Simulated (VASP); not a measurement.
# TiS2 in VASP: single point with PBE+D3(BJ)

Aim: the single point of TiS2 with PBE+D3(BJ).

Program: VASP 6.6.1. These are calculated values, not measurements. Logs are shortened: lines on timing, memory, paths and dates and some standing lists are left out, and cuts for length are marked.

**1. The cell of the first run**

The cell holds a slab with vacuum, 3 atoms: a = 3.330 Å, b = 3.330 Å, c = 25.660 Å, α = 90.00°, β = 90.00°, γ = 120.00°.

**2. Single point, PBE+D3(BJ)**

Input file INCAR:

```
SYSTEM = TiS2
  PREC = Accurate
  ENCUT = 400
  EDIFF = 1E-6
  ISMEAR = 0
  SIGMA = 0.04
  LREAL = .FALSE.
  LASPH = .TRUE.
  NELM = 120
  ALGO = Normal
  ISIF = 2
  LWAVE = .FALSE.
  LCHARG = .FALSE.
  LDIPOL = .TRUE.
  IDIPOL = 3
  DIPOL = 0.5 0.5 0.348
  GGA = PE
  IVDW = 12
  NBANDS = 19
  GGA_COMPAT = .FALSE.
  NELMDL = -8
```

Input file KPOINTS:

```
regular mesh
0
G
  12 12 1
  0 0 0
```

Input file POSCAR:

```
TiS2
1.0
    3.3300417331      0.0000000000      0.0000000000
   -1.6650208666      2.8839007365      0.0000000000
    0.0000000000      0.0000000000     25.6600000000
S Ti
2 1
Direct
    0.3333333333      0.6666666667      0.2919337586
    0.6666666667      0.3333333333      0.4046120108
    0.0000000000      0.0000000000      0.3483844123
```

Potentials or basis: VASP PAW PBE potentials, release 64 (S, Ti_sv).

Started as:

```
> cat potpaw_PBE.64/S/POTCAR potpaw_PBE.64/Ti_sv/POTCAR > POTCAR
> mpirun -np 1 vasp_std > vasp.out
```

OUTCAR:

```text
SYSTEM = TiS2
   PREC = Accurate
   ENCUT = 400
   EDIFF = 1E-6
   ISMEAR = 0
   LREAL = .FALSE.
   LASPH = .TRUE.
   NELM = 120
   ISIF = 2
   GGA = PE
   IVDW = 12
   NELMDL = -8
 IVDW          = 12

 ion  position               nearest neighbor table
   1  0.333  0.667  0.292-   3 2.41   3 2.41   3 2.41
   2  0.667  0.333  0.405-   3 2.40   3 2.40   3 2.40
   3  0.000  0.000  0.348-   2 2.40   2 2.40   2 2.40   1 2.41   1 2.41   1 2.41

  LATTYP: Found a hexagonal cell.
 ALAT       =     3.3300417331
 C/A-ratio  =     7.7056091354

  Lattice vectors:

 A1 = (   3.3300417331,   0.0000000000,   0.0000000000)
 A2 = (  -1.6650208666,   2.8839007365,   0.0000000000)
 A3 = (   0.0000000000,   0.0000000000,  25.6600000000)

Analysis of symmetry for initial positions (statically):
=====================================================================
 Subroutine PRICEL returns:
 Original cell was already a primitive cell.

 Routine SETGRP: Setting up the symmetry group for a
 hexagonal supercell.

 Subroutine GETGRP returns: Found  6 space group operations
 (whereof  6 operations were pure point group operations)
 out of a pool of 24 trial point group operations.

The static configuration has the point symmetry C_3v.

Analysis of symmetry for dynamics (positions and initial velocities):
=====================================================================
 Subroutine PRICEL returns:
 Original cell was already a primitive cell.

 Routine SETGRP: Setting up the symmetry group for a
 hexagonal supercell.

 Subroutine GETGRP returns: Found  6 space group operations
 (whereof  6 operations were pure point group operations)
 out of a pool of 24 trial point group operations.

The dynamic configuration has the point symmetry C_3v.

 Subroutine INISYM returns: Found  6 space group operations
 (whereof  6 operations are pure point group operations),
 and found     1 'primitive' translations

----------------------------------------------------------------------------------------

                                     Primitive cell

  volume of cell :     246.4261

  direct lattice vectors                    reciprocal lattice vectors
     3.330041733  0.000000000  0.000000000     0.300296537  0.173376286  0.000000000
    -1.665020867  2.883900736  0.000000000     0.000000000  0.346752573  0.000000000
     0.000000000  0.000000000 25.660000000     0.000000000  0.000000000  0.038971161

  length of vectors
     3.330041733  3.330041733 25.660000000     0.346752573  0.346752573  0.038971161

  position of ions in fractional coordinates (direct lattice)
     0.333333333  0.666666667  0.291933759
     0.666666667  0.333333333  0.404612011
     0.000000000  0.000000000  0.348384412

  ion indices of the primitive-cell ions
   primitive index   ion index
                 1           1
                 2           2
                 3           3

----------------------------------------------------------------------------------------

 KPOINTS: regular mesh

Automatic generation of k-mesh.
 Grid dimensions read from file:
 generate k-points for:   12   12    1

 Generating k-lattice:

  Cartesian coordinates                     Fractional coordinates (reciprocal lattice)
     0.025024711  0.014448024  0.000000000     0.083333333  0.000000000  0.000000000
     0.000000000  0.028896048  0.000000000     0.000000000  0.083333333  0.000000000
     0.000000000  0.000000000  0.038971161     0.000000000  0.000000000  1.000000000

  Length of vectors
     0.028896048  0.028896048  0.038971161

  Shift w.r.t. Gamma in fractional coordinates (k-lattice)
     0.000000000  0.000000000  0.000000000

 Subroutine IBZKPT returns following result:
 ===========================================

 Found     19 irreducible k-points:

 Following reciprocal coordinates:
            Coordinates               Weight
  0.000000  0.000000  0.000000      1.000000
  0.083333 -0.000000  0.000000      6.000000
  0.166667  0.000000  0.000000      6.000000
  0.250000  0.000000  0.000000      6.000000
  0.333333  0.000000  0.000000      6.000000
  0.416667  0.000000  0.000000      6.000000
[... 11 lines left out ...]
  0.333333  0.250000  0.000000     12.000000
  0.333333  0.333333  0.000000      2.000000
   k-points           NKPTS =     19   k-points in BZ     NKDIM =     19   number of bands    NBANDS=     19
   number of dos      NEDOS =    301   number of ions     NIONS =      3
   total plane-waves  NPLWV =  96768
   dimension x,y,z NGX =    24 NGY =   24 NGZ =  168
   dimension x,y,z NGXF=    48 NGYF=   48 NGZF=  336
   ions per type =               2   1
   NGX,Y,Z   is equivalent  to a cutoff of  11.98, 11.98, 10.88 a.u.
   NGXF,Y,Z  is equivalent  to a cutoff of  23.96, 23.96, 21.77 a.u.
 SYSTEM =  TiS2
   PREC   = accura    normal or accurate (medium, high low for compatibility)
   ISTART =      0    job   : 0-new  1-cont  2-samecut
   ICHARG =      2    charge: 1-file 2-atom 10-const
   ISPIN  =      1    spin polarized calculation?
   LNONCOLLINEAR =      F non collinear calculations
   LSORBIT =      F    spin-orbit coupling
   LASPH  =      T    aspherical Exc in radial PAW
   ENCUT  =  400.0 eV  29.40 Ry    5.42 a.u.   5.43  5.43 41.84*2*pi/ulx,y,z
   NELM   =    120;   NELMIN=  2; NELMDL= -8     # of ELM steps
   EDIFF  = 0.1E-05   stopping-criterion for ELM
   LREAL  =      F    real-space projection
   EDIFFG = 0.1E-04   stopping-criterion for IOM
   NSW    =      0    number of steps for IOM
   IBRION =     -1    ionic relax: 0-MD 1-quasi-New 2-CG
   NFREE  =      0    steps in history (QN), initial steepest desc. (CG)
   ISIF   =      2    stress and relaxation
   ISYM   =      2    0-nonsym 1-usesym 2-fastsym
   POTIM  = 0.5000    time-step for ionic-motion
   TEBEG  =    0.0;   TEEND  =   0.0 temperature during run
   PSTRESS=    0.0 pullay stress
   NELECT =      24.0000    total number of electrons
   NUPDOWN=      -1.0000    fix difference up-down
   EMIN   =  10.00;   EMAX   =-10.00  energy-range for DOS
   EFERMI =   0.00;   METHOD = LEGACY
   ISMEAR =     0;   SIGMA  =   0.04  broadening in eV -4-tet -1-fermi 0-gaus
   EFERMI_NEDOS =   21; number of points for ismear=-14 and -15
   IALGO  =     38    algorithm
   IMIX   =      4    mixing-type and parameters
     AMIX     =   0.40;   BMIX     =  1.00
     AMIX_MAG =   1.60;   BMIX_MAG =  1.00
  volume/ion in A,a.u.               =      82.14       554.32
  Fermi-wavevector in a.u.,A,eV,Ry     =   0.753211  1.423361  7.718940  0.567326
  Thomas-Fermi vector in A             =   1.850598
   LORBIT       =      0    0 simple, 1 ext, 2 COOP (PROOUT), +10 PAW based schemes
   GGA     = PE    functional components
   LHFCALC =     F    Hartree Fock is set to
   AEXX    =    0.0000 exact exchange contribution
   IVDW    =    12    specifies the selected vdW correction
   LEPSILON=     F    determine dielectric tensor
   LRPA    =     F    only Hartree local field effects (RPA)
 non-spin polarized calculation
 Gauss-broadening in eV      SIGMA  =   0.04
  energy-cutoff  :      400.00
  volume of cell :      246.43
 maximum number of plane-waves:      4551
 NGX is ok and might be reduce to    24
   NGX = 11   NGY = 11   NGZ = 83

 dipolmoment           0.000000      0.000000      0.000542 electrons x Angstroem

 number of electron      24.0000004 magnetization

 dipolmoment           0.000000      0.000000     -0.000800 electrons x Angstroem

 Free energy of the ion-electron system (eV)
  ---------------------------------------------------
  ext. energy  EPLUGINS =         0.00000000
  ---------------------------------------------------
  free energy    TOTEN  =       -19.91360221 eV

  energy without entropy =      -19.91290178  energy(sigma->0) =      -19.91325199

 E-fermi :  -3.1270     XC(G=0):  -2.7175

 val. band max:       -3.1319692212   @ k =   0.5000   0.0000   0.0000
 cond. band min:      -3.0800851655   @ k =   0.4167   0.0000   0.0000
 fundamental gap:      0.0518840557
 Fermi energy:        -3.1270115298

 k-point     1 :       0.0000    0.0000    0.0000
  band No.  band energies     occupation
      1     -60.6564      2.00000
      2     -36.9029      2.00000
      3     -36.8392      2.00000
      4     -36.8392      2.00000
      5     -16.8202      2.00000
      6     -15.6293      2.00000
[... 11 lines left out ...]
     18       2.0794      0.00000
     19       2.2583      0.00000

 k-point     2 :       0.0833   -0.0000    0.0000
  band No.  band energies     occupation
      1     -60.6553      2.00000
      2     -36.9007      2.00000
      3     -36.8503      2.00000
      4     -36.8417      2.00000
      5     -16.7326      2.00000
      6     -15.5962      2.00000
[... 11 lines left out ...]
     18       2.2281      0.00000
     19       2.3883      0.00000

 k-point     3 :       0.1667    0.0000    0.0000
  band No.  band energies     occupation
      1     -60.6522      2.00000
      2     -36.8947      2.00000
      3     -36.8805      2.00000
      4     -36.8486      2.00000
      5     -16.4819      2.00000
      6     -15.5032      2.00000
[... 11 lines left out ...]
     18       2.6173      0.00000
     19       2.7623      0.00000

 k-point     4 :       0.2500    0.0000    0.0000
  band No.  band energies     occupation
      1     -60.6481      2.00000
      2     -36.9219      2.00000
      3     -36.8860      2.00000
      4     -36.8579      2.00000
      5     -16.1072      2.00000
      6     -15.3688      2.00000
[... 11 lines left out ...]
     18       3.1551      0.00000
     19       3.3396      0.00000

 k-point     5 :       0.3333    0.0000    0.0000
  band No.  band energies     occupation
      1     -60.6438      2.00000
      2     -36.9627      2.00000
      3     -36.8776      2.00000
      4     -36.8673      2.00000
      5     -15.6872      2.00000
      6     -15.2187      2.00000
[... 11 lines left out ...]
     18       3.4230      0.00000
     19       4.0932      0.00000

 k-point     6 :       0.4167    0.0000    0.0000
  band No.  band energies     occupation
      1     -60.6407      2.00000
      2     -36.9924      2.00000
      3     -36.8741      2.00000
      4     -36.8715      2.00000
      5     -15.3611      2.00000
      6     -15.0719      2.00000
[... 11 lines left out ...]
     18       3.1913      0.00000
     19       3.7954      0.00000

 k-point     7 :       0.5000    0.0000    0.0000
  band No.  band energies     occupation
      1     -60.6395      2.00000
      2     -37.0032      2.00000
      3     -36.8766      2.00000
      4     -36.8692      2.00000
      5     -15.2541      2.00000
      6     -14.9895      2.00000
[... 11 lines left out ...]
     18       3.1147      0.00000
     19       3.5446      0.00000

 k-point     8 :       0.0833    0.0833    0.0000
  band No.  band energies     occupation
      1     -60.6531      2.00000
      2     -36.8965      2.00000
      3     -36.8705      2.00000
      4     -36.8470      2.00000
      5     -16.5633      2.00000
      6     -15.5331      2.00000
[... 146 lines left out ...]
 k-point    15 :       0.3333    0.1667    0.0000
  band No.  band energies     occupation
      1     -60.6397      2.00000
      2     -36.9819      2.00000
      3     -36.8982      2.00000
      4     -36.8692      2.00000
      5     -15.2221      2.00000
      6     -15.0454      2.00000
[... 11 lines left out ...]
     18       3.9835      0.00000
     19       4.5482      0.00000

 k-point    16 :       0.4167    0.1667    0.0000
  band No.  band energies     occupation
      1     -60.6387      2.00000
      2     -36.9890      2.00000
      3     -36.9026      2.00000
      4     -36.8673      2.00000
      5     -15.1324      2.00000
      6     -14.9689      2.00000
[... 11 lines left out ...]
     18       4.0731      0.00000
     19       4.1942      0.00000

 k-point    17 :       0.2500    0.2500    0.0000
  band No.  band energies     occupation
      1     -60.6397      2.00000
      2     -36.9717      2.00000
      3     -36.9085      2.00000
      4     -36.8692      2.00000
      5     -15.2063      2.00000
      6     -15.0690      2.00000
[... 11 lines left out ...]
     18       4.3745      0.00000
     19       4.6011      0.00000

 k-point    18 :       0.3333    0.2500    0.0000
  band No.  band energies     occupation
      1     -60.6381      2.00000
      2     -36.9730      2.00000
      3     -36.9254      2.00000
      4     -36.8663      2.00000
      5     -15.0403      2.00000
      6     -14.9781      2.00000
[... 11 lines left out ...]
     18       4.4910      0.00000
     19       4.7334      0.00000

 k-point    19 :       0.3333    0.3333    0.0000
  band No.  band energies     occupation
      1     -60.6375      2.00000
      2     -36.9527      2.00000
      3     -36.9525      2.00000
      4     -36.8652      2.00000
      5     -14.9714      2.00000
      6     -14.9536      2.00000
[... 11 lines left out ...]
     18       4.5433      0.00000
     19       5.2256      0.00000

------------------------ aborting loop because EDIFF is reached ----------------------------------------

 vacuum level on the upper side and lower side of the slab       (xc-potential included)        -0.020        -0.005

 Edisp (eV)   -0.85098

 E8    (eV) :    -0.3700

  FORCE on cell =-STRESS in cart. coord.  units (eV):
  Direction    XX          YY          ZZ          XY          YZ          ZX
  --------------------------------------------------------------------------------------
  -------------------------------------------------------------------------------------
  Total       0.67685     0.67685     0.01492    -0.00000    -0.00000    -0.00000
  in kB       4.40061     4.40061     0.09702    -0.00000    -0.00000    -0.00000
  external pressure =        2.97 kB  Pullay stress =        0.00 kB

 VOLUME and BASIS-vectors are now :
 -----------------------------------------------------------------------------
  energy-cutoff  :      400.00
  volume of cell :      246.43
      direct lattice vectors                 reciprocal lattice vectors
     3.330041733  0.000000000  0.000000000     0.300296537  0.173376286  0.000000000
    -1.665020867  2.883900736  0.000000000     0.000000000  0.346752573  0.000000000
     0.000000000  0.000000000 25.660000000     0.000000000  0.000000000  0.038971161

 POSITION                                       TOTAL-FORCE (eV/Angst)
 -----------------------------------------------------------------------------------
     -0.00000      1.92260      7.49102         0.000000      0.000000     -0.018569
      1.66502      0.96130     10.38234         0.000000     -0.000000      0.063948
      0.00000      0.00000      8.93954        -0.000000      0.000000     -0.045379
 -----------------------------------------------------------------------------------
    total drift:                               -0.000000     -0.000000     -0.000198

  FREE ENERGIE OF THE ION-ELECTRON SYSTEM (eV)
  ---------------------------------------------------
  free  energy   TOTEN  =       -20.7645808579 eV

  energy  without entropy=      -20.7638804274  energy(sigma->0) =      -20.76423064

 vacuum level on the upper side and lower side of the slab         2.561         2.577
```

Run time: 4.4 min. Hardware: 1 thread of Intel Xeon 8259CL, shared host; peak memory 0.29 GiB.

What came out:

```yaml
Free_energy: -20.7646 eV
Largest_force: 0.064 eV/Å
Band_gap_on_the_k_mesh: zero (bands 12 and 13 overlap by 0.22 eV)
Dispersion_energy_per_atom: -0.284 eV
```

Forces on the atoms (eV/Å):
```
S    0.000  0.000 -0.019
S    0.000  0.000  0.064
Ti   0.000  0.000 -0.045
```

The gap in the log of VASP goes by the Fermi energy; the results here count the filled bands.